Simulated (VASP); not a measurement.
# Mo (Fd-3m) in VASP: a series of runs

Runs on Mo. Level: PBE. Tasks: electric field gradients, single point.

Program: VASP 6.6.1. These are calculated values, not measurements. Logs are shortened: lines on timing, memory, paths and dates and some standing lists are left out, and cuts for length are marked.

**1. The cell of the first run**

The structure is cubic, space group Fd-3m (No. 227). Conventional cell: a = 5.735 Å, b = 5.735 Å, c = 5.735 Å, α = 90.00°, β = 90.00°, γ = 90.00°. Mo (site symmetry -43m) has 4 Mo at 2.48 Å within 3.3 Å.

This isn't the form of Mo at room conditions, which is bcc.

**2. Electric field gradients, PBE (23.58 Å³/atom)**

Contents of INCAR:

```
SYSTEM = Mo
PREC = Accurate
ENCUT = 520
EDIFF = 1E-8
ISMEAR = -1
SIGMA = 0.05
LREAL = .FALSE.
LASPH = .TRUE.
NELM = 100
ALGO = Normal
ISIF = 2
LWAVE = .FALSE.
LCHARG = .FALSE.
GGA = PE
LEFG = .TRUE.
NBANDS = 21
```

Contents of KPOINTS:

```
regular mesh
0
G
  11 11 11
  0 0 0
```

Contents of POSCAR:

```
Mo
1.0
    0.0000000000      2.8675406481      2.8675406481
    2.8675406481      0.0000000000      2.8675406481
    2.8675406481      2.8675406481      0.0000000000
Mo
2
Direct
    0.0000000000      0.0000000000      0.0000000000
    0.2500000000      0.2500000000      0.2500000000
```

Potentials or basis: VASP PAW PBE potentials, release 64 (Mo_sv).

Started as:

```sh
$ cat potpaw_PBE.64/Mo_sv/POTCAR > POTCAR
$ mpirun -np 1 vasp_std > vasp.out
```

OUTCAR:

```text
SYSTEM = Mo
   PREC = Accurate
   ENCUT = 520
   EDIFF = 1E-8
   ISMEAR = -1
   LREAL = .FALSE.
   LASPH = .TRUE.
   NELM = 100
   ISIF = 2
   GGA = PE

 ion  position               nearest neighbor table
   1  0.000  0.000  0.000-   2 2.48   2 2.48   2 2.48   2 2.48
   2  0.250  0.250  0.250-   1 2.48   1 2.48   1 2.48   1 2.48

  LATTYP: Found a face centered cubic cell.
 ALAT       =     5.7350812962

  Lattice vectors:

 A1 = (   0.0000000000,   2.8675406481,   2.8675406481)
 A2 = (   2.8675406481,   0.0000000000,   2.8675406481)
 A3 = (   2.8675406481,   2.8675406481,   0.0000000000)

Analysis of symmetry for initial positions (statically):
=====================================================================
 Subroutine PRICEL returns:
 Original cell was already a primitive cell.

 Routine SETGRP: Setting up the symmetry group for a
 face centered cubic supercell.

 Subroutine GETGRP returns: Found 48 space group operations
 (whereof 24 operations were pure point group operations)
 out of a pool of 48 trial point group operations.

The static configuration has the point symmetry T_d .
 The point group associated with its full space group is O_h .

Analysis of symmetry for dynamics (positions and initial velocities):
=====================================================================
 Subroutine PRICEL returns:
 Original cell was already a primitive cell.

 Routine SETGRP: Setting up the symmetry group for a
 face centered cubic supercell.

 Subroutine GETGRP returns: Found 48 space group operations
 (whereof 24 operations were pure point group operations)
 out of a pool of 48 trial point group operations.

The dynamic configuration has the point symmetry T_d .
 The point group associated with its full space group is O_h .

 Subroutine INISYM returns: Found 48 space group operations
 (whereof 24 operations are pure point group operations),
 and found     1 'primitive' translations

----------------------------------------------------------------------------------------

                                     Primitive cell

  volume of cell :      47.1584

  direct lattice vectors                    reciprocal lattice vectors
     0.000000000  2.867540648  2.867540648    -0.174365445  0.174365445  0.174365445
     2.867540648  0.000000000  2.867540648     0.174365445 -0.174365445  0.174365445
     2.867540648  2.867540648  0.000000000     0.174365445  0.174365445 -0.174365445

  length of vectors
     4.055314875  4.055314875  4.055314875     0.302009809  0.302009809  0.302009809

  position of ions in fractional coordinates (direct lattice)
     0.000000000  0.000000000  0.000000000
     0.250000000  0.250000000  0.250000000

  ion indices of the primitive-cell ions
   primitive index   ion index
                 1           1
                 2           2

----------------------------------------------------------------------------------------

 KPOINTS: regular mesh

Automatic generation of k-mesh.
 Grid dimensions read from file:
 generate k-points for:   11   11   11

 Generating k-lattice:

  Cartesian coordinates                     Fractional coordinates (reciprocal lattice)
    -0.015851404  0.015851404  0.015851404     0.090909091  0.000000000  0.000000000
     0.015851404 -0.015851404  0.015851404     0.000000000  0.090909091  0.000000000
     0.015851404  0.015851404 -0.015851404     0.000000000  0.000000000  0.090909091

  Length of vectors
     0.027455437  0.027455437  0.027455437

  Shift w.r.t. Gamma in fractional coordinates (k-lattice)
     0.000000000  0.000000000  0.000000000

 Subroutine IBZKPT returns following result:
 ===========================================

 Found     56 irreducible k-points:

 Following reciprocal coordinates:
            Coordinates               Weight
  0.000000  0.000000  0.000000      1.000000
  0.090909  0.000000  0.000000      8.000000
  0.181818  0.000000  0.000000      8.000000
  0.272727  0.000000  0.000000      8.000000
  0.363636  0.000000  0.000000      8.000000
  0.454545  0.000000  0.000000      8.000000
[... 16 lines left out ...]
 -0.272727  0.181818  0.000000     24.000000
 -0.181818  0.181818  0.000000     12.000000
 [... further k-points ...]
   k-points           NKPTS =     56   k-points in BZ     NKDIM =     56   number of bands    NBANDS=     21
   number of dos      NEDOS =    301   number of ions     NIONS =      2
   total plane-waves  NPLWV =  27000
   dimension x,y,z NGX =    30 NGY =   30 NGZ =   30
   dimension x,y,z NGXF=    60 NGYF=   60 NGZF=   60
   ions per type =               2
   NGX,Y,Z   is equivalent  to a cutoff of  12.30, 12.30, 12.30 a.u.
   NGXF,Y,Z  is equivalent  to a cutoff of  24.60, 24.60, 24.60 a.u.
 SYSTEM =  Mo
   PREC   = accura    normal or accurate (medium, high low for compatibility)
   ISTART =      0    job   : 0-new  1-cont  2-samecut
   ICHARG =      2    charge: 1-file 2-atom 10-const
   ISPIN  =      1    spin polarized calculation?
   LNONCOLLINEAR =      F non collinear calculations
   LSORBIT =      F    spin-orbit coupling
   LASPH  =      T    aspherical Exc in radial PAW
   ENCUT  =  520.0 eV  38.22 Ry    6.18 a.u.   7.54  7.54  7.54*2*pi/ulx,y,z
   NELM   =    100;   NELMIN=  2; NELMDL= -5     # of ELM steps
   EDIFF  = 0.1E-07   stopping-criterion for ELM
   LREAL  =      F    real-space projection
   EDIFFG = 0.1E-06   stopping-criterion for IOM
   NSW    =      0    number of steps for IOM
   IBRION =     -1    ionic relax: 0-MD 1-quasi-New 2-CG
   NFREE  =      0    steps in history (QN), initial steepest desc. (CG)
   ISIF   =      2    stress and relaxation
   ISYM   =      2    0-nonsym 1-usesym 2-fastsym
   POTIM  = 0.5000    time-step for ionic-motion
   TEBEG  =    0.0;   TEEND  =   0.0 temperature during run
   PSTRESS=    0.0 pullay stress
   NELECT =      28.0000    total number of electrons
   NUPDOWN=      -1.0000    fix difference up-down
   EMIN   =  10.00;   EMAX   =-10.00  energy-range for DOS
   EFERMI =   0.00;   METHOD = LEGACY
   ISMEAR =    -1;   SIGMA  =   0.05  broadening in eV -4-tet -1-fermi 0-gaus
   EFERMI_NEDOS =   21; number of points for ismear=-14 and -15
   IALGO  =     38    algorithm
   IMIX   =      4    mixing-type and parameters
     AMIX     =   0.40;   BMIX     =  1.00
     AMIX_MAG =   1.60;   BMIX_MAG =  1.00
  volume/ion in A,a.u.               =      23.58       159.12
  Fermi-wavevector in a.u.,A,eV,Ry     =   1.375967  2.600200 25.759698  1.893284
  Thomas-Fermi vector in A             =   2.501254
   LORBIT       =      0    0 simple, 1 ext, 2 COOP (PROOUT), +10 PAW based schemes
   GGA     = PE    functional components
   LHFCALC =     F    Hartree Fock is set to
   AEXX    =    0.0000 exact exchange contribution
   IVDW    =     0    specifies the selected vdW correction
   LEPSILON=     F    determine dielectric tensor
   LRPA    =     F    only Hartree local field effects (RPA)
 non-spin polarized calculation
  energy-cutoff  :      520.00
  volume of cell :       47.16
 maximum number of plane-waves:      1303
 NGX is ok and might be reduce to    30
   NGX = 15   NGY = 15   NGZ = 15

 number of electron      27.9999995 magnetization

 Free energy of the ion-electron system (eV)
  ---------------------------------------------------
  ext. energy  EPLUGINS =         0.00000000
  ---------------------------------------------------
  free energy    TOTEN  =       -17.41988304 eV

  energy without entropy =      -17.39657570  energy(sigma->0) =      -17.40822937

 E-fermi :   6.6162     XC(G=0): -10.7292

 val. band max:        6.6005140754   @ k =   0.3636   0.1818   0.0000
 cond. band min:       6.6174271976   @ k =  -0.2727   0.2727   0.0000
 fundamental gap:      0.0169131222
 Fermi energy:         6.6162173439

 k-point     1 :       0.0000    0.0000    0.0000
  band No.  band energies     occupation
      1     -53.8225      2.00000
      2     -53.1987      2.00000
      3     -28.2041      2.00000
      4     -28.2041      2.00000
      5     -28.2041      2.00000
      6     -27.1674      2.00000
[... 13 lines left out ...]
     20      17.8942      0.00000
     21      18.6353      0.00000

 k-point     2 :       0.0909    0.0000    0.0000
  band No.  band energies     occupation
      1     -53.8134      2.00000
      2     -53.2084      2.00000
      3     -28.2147      2.00000
      4     -28.2147      2.00000
      5     -28.2032      2.00000
      6     -27.1684      2.00000
[... 13 lines left out ...]
     20      17.1922      0.00000
     21      18.6795      0.00000

 k-point     3 :       0.1818    0.0000    0.0000
  band No.  band energies     occupation
      1     -53.7872      2.00000
      2     -53.2361      2.00000
      3     -28.2421      2.00000
      4     -28.2421      2.00000
      5     -28.2013      2.00000
      6     -27.1707      2.00000
[... 13 lines left out ...]
     20      16.2865      0.00000
     21      17.2121      0.00000

 k-point     4 :       0.2727    0.0000    0.0000
  band No.  band energies     occupation
      1     -53.7483      2.00000
      2     -53.2769      2.00000
      3     -28.2759      2.00000
      4     -28.2759      2.00000
      5     -28.1995      2.00000
      6     -27.1726      2.00000
[... 13 lines left out ...]
     20      14.4763      0.00000
     21      16.5380      0.00000

 k-point     5 :       0.3636    0.0000    0.0000
  band No.  band energies     occupation
      1     -53.7055      2.00000
      2     -53.3215      2.00000
      3     -28.3051      2.00000
      4     -28.3051      2.00000
      5     -28.1988      2.00000
      6     -27.1734      2.00000
[... 13 lines left out ...]
     20      12.6159      0.00000
     21      16.3512      0.00000
[... 382 lines left out ...]
     20      11.1456      0.00000
     21      14.7031      0.00000

 k-point    22 :      -0.3636    0.1818    0.0000
  band No.  band energies     occupation
      1     -53.6520      2.00000
      2     -53.3766      2.00000
      3     -28.4222      2.00000
      4     -28.3387      2.00000
      5     -28.0452      2.00000
      6     -27.3226      2.00000
[... 13 lines left out ...]
     20      11.7160      0.00000
     21      14.5341      0.00000

 k-point    23 :      -0.2727    0.1818    0.0000
  band No.  band energies     occupation
      1     -53.6910      2.00000
      2     -53.3365      2.00000
      3     -28.3978      2.00000
      4     -28.3078      2.00000
      5     -28.0819      2.00000
      6     -27.2866      2.00000
[... 13 lines left out ...]
     20      13.2407      0.00000
     21      14.7078      0.00000

 k-point    24 :      -0.1818    0.1818    0.0000
  band No.  band energies     occupation
      1     -53.7336      2.00000
      2     -53.2923      2.00000
      3     -28.3522      2.00000
      4     -28.2742      2.00000
      5     -28.1277      2.00000
      6     -27.2424      2.00000
[... 13 lines left out ...]
     20      15.0464      0.00000
     21      15.2614      0.00000

 [... further k-points ...]
[... 5 lines left out ...]
  --------------------------------------------------------------------------------------
  -------------------------------------------------------------------------------------
  Total       -0.6378812     -0.6378812     -0.6378812      0.0000000      0.0000000     -0.0000000
  in kB      -21.6716341    -21.6716341    -21.6716341      0.0000000      0.0000000     -0.0000000
  external PRESSURE =     -21.6716341 kB  Pullay stress =       0.0000000 kB

 VOLUME and BASIS-vectors are now :
 -----------------------------------------------------------------------------
  energy-cutoff  :      520.00
  volume of cell :       47.16
      direct lattice vectors                 reciprocal lattice vectors
     0.000000000  2.867540648  2.867540648    -0.174365445  0.174365445  0.174365445
     2.867540648  0.000000000  2.867540648     0.174365445 -0.174365445  0.174365445
     2.867540648  2.867540648  0.000000000     0.174365445  0.174365445 -0.174365445

 POSITION                                       TOTAL-FORCE (eV/Angst)
 -----------------------------------------------------------------------------------
      0.00000      0.00000      0.00000         0.000000      0.000000      0.000000
      1.43377      1.43377      1.43377        -0.000000      0.000000     -0.000000
 -----------------------------------------------------------------------------------
    total drift:                                0.000000     -0.000000      0.000000

  FREE ENERGIE OF THE ION-ELECTRON SYSTEM (eV)
  ---------------------------------------------------
  free  energy   TOTEN  =       -17.4198830378 eV

  energy  without entropy=      -17.3965757022  energy(sigma->0) =      -17.40822937

 Electric field gradients (V/A^2)
---------------------------------------------------------------------
 ion       V_xx      V_yy      V_zz      V_xy      V_xz      V_yz
---------------------------------------------------------------------
   1       0.000     0.000    -0.000    -0.000    -0.000    -0.000
   2      -0.000     0.000    -0.000    -0.000    -0.000    -0.000
---------------------------------------------------------------------

 Electric field gradients after diagonalization (V/A^2)
 (convention: |V_zz| > |V_xx| > |V_yy|)
----------------------------------------------------------------------
 ion       V_xx      V_yy      V_zz     asymmetry (V_yy - V_xx)/ V_zz
----------------------------------------------------------------------
   1       0.000     0.000    -0.001       0.000
   2       0.000     0.000    -0.001       0.000
----------------------------------------------------------------------

           NMR quadrupolar parameters

 Cq : quadrupolar parameter    Cq=e*Q*V_zz/h
 eta: asymmetry parameters     (V_yy - V_xx)/ V_zz
 Q  : nuclear electric quadrupole moment in mb (millibarn)
----------------------------------------------------------------------
 ion       Cq(MHz)       eta       Q (mb)
----------------------------------------------------------------------
   1      -0.000       0.000       1.000
   2      -0.000       0.000       1.000
----------------------------------------------------------------------
```

It took 80 s on 1 thread of Intel Xeon 8259CL, shared host; peak memory 0.19 GiB.

What came out:

- Free energy: -17.4199 eV
- Pressure: -2.2 GPa
- Band gap on the k mesh: zero (bands 14 and 15 overlap by 0.47 eV)
- Largest electric field gradient by atom: zero within the noise of the run

(Continued in part 2 of 2.)
